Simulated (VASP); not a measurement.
# GdPd2 in VASP: single point with r2SCAN

Aim: the single point of GdPd2 with r2SCAN.

Program: VASP 6.6.1. These are calculated values, not measurements. Logs are shortened: lines on timing, memory, paths and dates and some standing lists are left out, and cuts for length are marked.

### Step 1. The cell of the first run

The typed cell holds 3 atoms: a = 4.546 Å, b = 4.546 Å, c = 3.263 Å, α = 90.00°, β = 90.00°, γ = 60.00°.

### Step 2. Single point, r2SCAN

Input file POSCAR:

```
GdPd2
1.0
    2.2728934600      3.9367663900      0.0000000000
   -2.2728934600      3.9367663900      0.0000000000
    0.0000000000      0.0000000000      3.2626088700
Gd Pd
1 2
Direct
    0.0000000000      0.0000000000      0.0000000000
    0.3333000000      0.3334000000      0.5000000000
    0.6666000000      0.6667000000      0.5000000000
```

Input file INCAR.step1:

```
PREC = Accurate ; ENCUT = 800
ISMEAR = -1 ; SIGMA = 0.1
LREAL = False ; LASPH = True
NELM = 300 ; NBANDS = 26
ISYM = 0 ; GGA = PE
ALGO = All ; EDIFF = 1E-5
LWAVE = True ; LCHARG = False
GGA_COMPAT = False ; LMAXMIX = 6
ISEARCH = 1 ; KPAR = 4
```

Input file INCAR.step2:

```
PREC = Accurate ; ENCUT = 800
EDIFF = 1E-6 ; ISMEAR = -1
SIGMA = 0.1 ; LREAL = False
LASPH = True ; NELM = 300
ALGO = All ; ISIF = 2
LWAVE = False ; LCHARG = False
METAGGA = R2SCAN ; LMIXTAU = True
NBANDS = 26 ; ISYM = 0
ISTART = 1 ; GGA_COMPAT = False
LMAXMIX = 6 ; ISEARCH = 1
KPAR = 4
```

Input file KPOINTS:

```
Automatic mesh
0
Gamma
  6 6 7
```

Potentials or basis: VASP PAW PBE potentials, release 64 (Gd, Pd).

Run with:

```bash
$ cat potpaw_PBE.64/Gd/POTCAR potpaw_PBE.64/Pd/POTCAR > POTCAR
$ cp INCAR.step1 INCAR
$ mpirun -np 4 vasp_std > vasp.out
$ cp INCAR.step2 INCAR
$ mpirun -np 4 vasp_std > vasp.out
```

OUTCAR:

```text
PREC = Accurate
   ENCUT = 800
   EDIFF = 1E-6
   ISMEAR = -1
   LREAL = False
   LASPH = True
   NELM = 300
   ISIF = 2
   METAGGA = R2SCAN
   ISYM = 0
   ISTART = 1

 ion  position               nearest neighbor table
   1  0.000  0.000  0.000-   3 3.09   3 3.09   2 3.09   2 3.09   2 3.09   3 3.09   2 3.09   3 3.09
                             3 3.09   3 3.09   2 3.09   2 3.09
   2  0.333  0.333  0.500-   3 2.62   3 2.62   3 2.62   1 3.09   1 3.09   1 3.09   1 3.09   1 3.09
                             1 3.09
   3  0.667  0.667  0.500-   2 2.62   2 2.62   2 2.62   1 3.09   1 3.09   1 3.09   1 3.09   1 3.09
                             1 3.09

IMPORTANT INFORMATION: All symmetrisations will be switched off!
NOSYMM: (Re-)initialisation of all symmetry stuff for point group C_1.

----------------------------------------------------------------------------------------

                                     Primitive cell

  volume of cell :      58.3867

  direct lattice vectors                    reciprocal lattice vectors
     2.272893460  3.936766390  0.000000000     0.219983914  0.127007790  0.000000000
    -2.272893460  3.936766390  0.000000000    -0.219983914  0.127007790  0.000000000
     0.000000000  0.000000000  3.262608870     0.000000000  0.000000000  0.306503182

  length of vectors
     4.545786433  4.545786433  3.262608870     0.254015553  0.254015553  0.306503182

  position of ions in fractional coordinates (direct lattice)
     0.000000000  0.000000000  0.000000000
     0.333300000  0.333400000  0.500000000
     0.666600000  0.666700000  0.500000000

  ion indices of the primitive-cell ions
   primitive index   ion index
                 1           1
                 2           2
                 3           3

----------------------------------------------------------------------------------------

 KPOINTS: Automatic mesh

Automatic generation of k-mesh.
 Grid dimensions read from file:
 generate k-points for:    6    6    7

 Generating k-lattice:

  Cartesian coordinates                     Fractional coordinates (reciprocal lattice)
     0.036663986  0.021167965  0.000000000     0.166666667  0.000000000  0.000000000
    -0.036663986  0.021167965  0.000000000     0.000000000  0.166666667  0.000000000
     0.000000000  0.000000000  0.043786169     0.000000000  0.000000000  0.142857143

  Length of vectors
     0.042335926  0.042335926  0.043786169

  Shift w.r.t. Gamma in fractional coordinates (k-lattice)
     0.000000000  0.000000000  0.000000000

 Subroutine IBZKPT returns following result:
 ===========================================

 Found    128 irreducible k-points:

 Following reciprocal coordinates:
            Coordinates               Weight
  0.000000  0.000000  0.000000      1.000000
  0.166667 -0.000000  0.000000      2.000000
  0.166667  0.166667  0.000000      2.000000
 -0.000000  0.166667  0.000000      2.000000
  0.333333 -0.000000  0.000000      2.000000
  0.333333  0.333333  0.000000      2.000000
[... 16 lines left out ...]
  0.166667  0.166667  0.142857      2.000000
 -0.000000  0.166667  0.142857      2.000000
 [... further k-points ...]
   k-points           NKPTS =    128   k-points in BZ     NKDIM =    128   number of bands    NBANDS=     26
   number of dos      NEDOS =    301   number of ions     NIONS =      3
   total plane-waves  NPLWV =  52920
   dimension x,y,z NGX =    42 NGY =   42 NGZ =   30
   dimension x,y,z NGXF=    84 NGYF=   84 NGZF=   60
   ions per type =               1   2
   NGX,Y,Z   is equivalent  to a cutoff of  15.36, 15.36, 15.29 a.u.
   NGXF,Y,Z  is equivalent  to a cutoff of  30.72, 30.72, 30.57 a.u.
 SYSTEM =  unknown system
   PREC   = accura    normal or accurate (medium, high low for compatibility)
   ISTART =      1    job   : 0-new  1-cont  2-samecut
   ICHARG =      0    charge: 1-file 2-atom 10-const
   ISPIN  =      1    spin polarized calculation?
   LNONCOLLINEAR =      F non collinear calculations
   LSORBIT =      F    spin-orbit coupling
   LASPH  =      T    aspherical Exc in radial PAW
   ENCUT  =  800.0 eV  58.80 Ry    7.67 a.u.  10.48 10.48  7.52*2*pi/ulx,y,z
   NELM   =    300;   NELMIN=  2; NELMDL=  0     # of ELM steps
   EDIFF  = 0.1E-05   stopping-criterion for ELM
   LREAL  =      F    real-space projection
   EDIFFG = 0.1E-04   stopping-criterion for IOM
   NSW    =      0    number of steps for IOM
   IBRION =     -1    ionic relax: 0-MD 1-quasi-New 2-CG
   NFREE  =      0    steps in history (QN), initial steepest desc. (CG)
   ISIF   =      2    stress and relaxation
   ISYM   =      0    0-nonsym 1-usesym 2-fastsym
   POTIM  = 0.5000    time-step for ionic-motion
   TEBEG  =    0.0;   TEEND  =   0.0 temperature during run
   PSTRESS=    0.0 pullay stress
   NELECT =      38.0000    total number of electrons
   NUPDOWN=      -1.0000    fix difference up-down
   EMIN   =  10.00;   EMAX   =-10.00  energy-range for DOS
   EFERMI =   0.00;   METHOD = LEGACY
   ISMEAR =    -1;   SIGMA  =   0.10  broadening in eV -4-tet -1-fermi 0-gaus
   EFERMI_NEDOS =   21; number of points for ismear=-14 and -15
   IALGO  =     58    algorithm
   IMIX   =      4    mixing-type and parameters
     AMIX     =   0.40;   BMIX     =  1.00
     AMIX_MAG =   1.60;   BMIX_MAG =  1.00
  volume/ion in A,a.u.               =      19.46       131.34
  Fermi-wavevector in a.u.,A,eV,Ry     =   1.418725  2.681001 27.385530  2.012780
  Thomas-Fermi vector in A             =   2.539820
   LORBIT       =      0    0 simple, 1 ext, 2 COOP (PROOUT), +10 PAW based schemes
   METAGGA = R2SCAN    functional components
   LHFCALC =     F    Hartree Fock is set to
   AEXX    =    0.0000 exact exchange contribution
   IVDW    =     0    specifies the selected vdW correction
   LEPSILON=     F    determine dielectric tensor
   LRPA    =     F    only Hartree local field effects (RPA)
 non-spin polarized calculation
  energy-cutoff  :      800.00
  volume of cell :       58.39
 maximum number of plane-waves:      3027
 NGX is ok and might be reduce to    42

 number of electron      38.0000000 magnetization

 Free energy of the ion-electron system (eV)
  ---------------------------------------------------
  ext. energy  EPLUGINS =         0.00000000
  ---------------------------------------------------
  free energy    TOTEN  =       -80.87062462 eV

  energy without entropy =      -80.67262326  energy(sigma->0) =      -80.77162394

 E-fermi :   6.3986     XC(G=0): -12.6504

 val. band max:        6.3887706415   @ k =  -0.3333   0.5000   0.2857
 cond. band min:       6.4072094855   @ k =   0.5000  -0.0000   0.0000
 fundamental gap:      0.0184388441
 Fermi energy:         6.3986109678

 k-point     1 :       0.0000    0.0000    0.0000
  band No.  band energies     occupation
      1     -36.8424      2.00000
      2     -14.3599      2.00000
      3     -14.3599      2.00000
      4     -13.9880      2.00000
      5       0.4159      2.00000
      6       2.2451      2.00000
[... 18 lines left out ...]
     25       8.2016      0.00000
     26      12.9710      0.00000

 k-point     2 :       0.1667   -0.0000    0.0000
  band No.  band energies     occupation
      1     -36.8416      2.00000
      2     -14.3821      2.00000
      3     -14.3621      2.00000
      4     -13.9889      2.00000
      5       0.8242      2.00000
      6       2.3771      2.00000
[... 18 lines left out ...]
     25       8.3257      0.00000
     26      12.9236      0.00000

 k-point     3 :       0.1667    0.1667    0.0000
  band No.  band energies     occupation
      1     -36.8416      2.00000
      2     -14.3821      2.00000
      3     -14.3621      2.00000
      4     -13.9889      2.00000
      5       0.8243      2.00000
      6       2.3771      2.00000
[... 18 lines left out ...]
     25       8.3258      0.00000
     26      12.3837      0.00000

 k-point     4 :      -0.0000    0.1667    0.0000
  band No.  band energies     occupation
      1     -36.8416      2.00000
      2     -14.3821      2.00000
      3     -14.3621      2.00000
      4     -13.9889      2.00000
      5       0.8242      2.00000
      6       2.3771      2.00000
[... 18 lines left out ...]
     25       8.3257      0.00000
     26      12.3511      0.00000

 k-point     5 :       0.3333   -0.0000    0.0000
  band No.  band energies     occupation
      1     -36.8400      2.00000
      2     -14.4249      2.00000
      3     -14.3665      2.00000
      4     -13.9907      2.00000
      5       1.8795      2.00000
      6       2.0971      2.00000
[... 18 lines left out ...]
     25       8.7616      0.00000
     26      11.8129      0.00000

 k-point     6 :       0.3333    0.3333    0.0000
  band No.  band energies     occupation
      1     -36.8400      2.00000
      2     -14.4249      2.00000
      3     -14.3665      2.00000
      4     -13.9907      2.00000
      5       1.8796      2.00000
      6       2.0966      2.00000
[... 427 lines left out ...]
 k-point    21 :       0.0000    0.0000    0.1429
  band No.  band energies     occupation
      1     -36.8258      2.00000
      2     -14.3340      2.00000
      3     -14.3340      2.00000
      4     -14.2089      2.00000
      5       0.8068      2.00000
      6       2.4925      2.00000
[... 18 lines left out ...]
     25       8.8273      0.00000
     26      12.1787      0.00000

 k-point    22 :       0.1667   -0.0000    0.1429
  band No.  band energies     occupation
      1     -36.8251      2.00000
      2     -14.3549      2.00000
      3     -14.3369      2.00000
      4     -14.2076      2.00000
      5       1.1652      2.00000
      6       2.5762      2.00000
[... 18 lines left out ...]
     25       8.9075      0.00000
     26      11.7856      0.00000

 k-point    23 :       0.1667    0.1667    0.1429
  band No.  band energies     occupation
      1     -36.8251      2.00000
      2     -14.3549      2.00000
      3     -14.3369      2.00000
      4     -14.2076      2.00000
      5       1.1652      2.00000
      6       2.5768      2.00000
[... 18 lines left out ...]
     25       8.9129      0.00000
     26      11.6068      0.00000

 k-point    24 :      -0.0000    0.1667    0.1429
  band No.  band energies     occupation
      1     -36.8251      2.00000
      2     -14.3549      2.00000
      3     -14.3369      2.00000
      4     -14.2076      2.00000
      5       1.1652      2.00000
      6       2.5762      2.00000
[... 18 lines left out ...]
     25       8.9075      0.00000
     26      11.5721      0.00000

 [... further k-points ...]

------------------------ aborting loop because EDIFF is reached ----------------------------------------

  FORCE on cell =-STRESS in cart. coord.  units (eV):
  Direction    XX          YY          ZZ          XY          YZ          ZX
  --------------------------------------------------------------------------------------
  -------------------------------------------------------------------------------------
  Total        0.5776444      0.5796701      2.1608454      0.0006134     -0.0002400     -0.0000990
  in kB       15.8510271     15.9066129     59.2953377      0.0168325     -0.0065860     -0.0027161
  external PRESSURE =      30.3509926 kB  Pullay stress =       0.0000000 kB

 VOLUME and BASIS-vectors are now :
 -----------------------------------------------------------------------------
  energy-cutoff  :      800.00
  volume of cell :       58.39
      direct lattice vectors                 reciprocal lattice vectors
     2.272893460  3.936766390  0.000000000     0.219983914  0.127007790  0.000000000
    -2.272893460  3.936766390  0.000000000    -0.219983914  0.127007790  0.000000000
     0.000000000  0.000000000  3.262608870     0.000000000  0.000000000  0.306503182

 POSITION                                       TOTAL-FORCE (eV/Angst)
 -----------------------------------------------------------------------------------
      0.00000      0.00000      0.00000        -0.000796      0.000024     -0.000024
     -0.00023      2.62464      1.63130         0.000432     -0.001971     -0.016500
     -0.00023      5.24889      1.63130         0.000364      0.001947      0.016524
 -----------------------------------------------------------------------------------
    total drift:                               -0.000025      0.000009     -0.000050

  FREE ENERGIE OF THE ION-ELECTRON SYSTEM (eV)
  ---------------------------------------------------
  free  energy   TOTEN  =       -80.8706246212 eV

  energy  without entropy=      -80.6726460249  energy(sigma->0) =      -80.77163532
```

Wall time 46 min (4 MPI ranks of Intel Xeon Platinum 8259CL at 2.50GHz (Skylake/Cascade Lake), shared host); peak memory 0.86 GiB.

Results:

```yaml
Free_energy: -80.8706 eV
Pressure: 3.0 GPa
Largest_force: 0.017 eV/Å
Band_gap_on_the_k_mesh: zero (bands 19 and 20 overlap by 0.17 eV)
```

Forces on the atoms (eV/Å):
```
Gd  -0.001  0.000  0.000
Pd   0.000 -0.002 -0.017
Pd   0.000  0.002  0.017
```

Caveat: the cell stands under pressure; the PAW data sets were made with another functional, which shifts forces and pressure a little; spin-orbit coupling is left out, which moves the levels of the heavy elements; semilocal functionals describe open f shells poorly, which spoils levels, moments and volumes. Spin polarisation is off, so any magnetic state and its effect on volume and gap are missing.
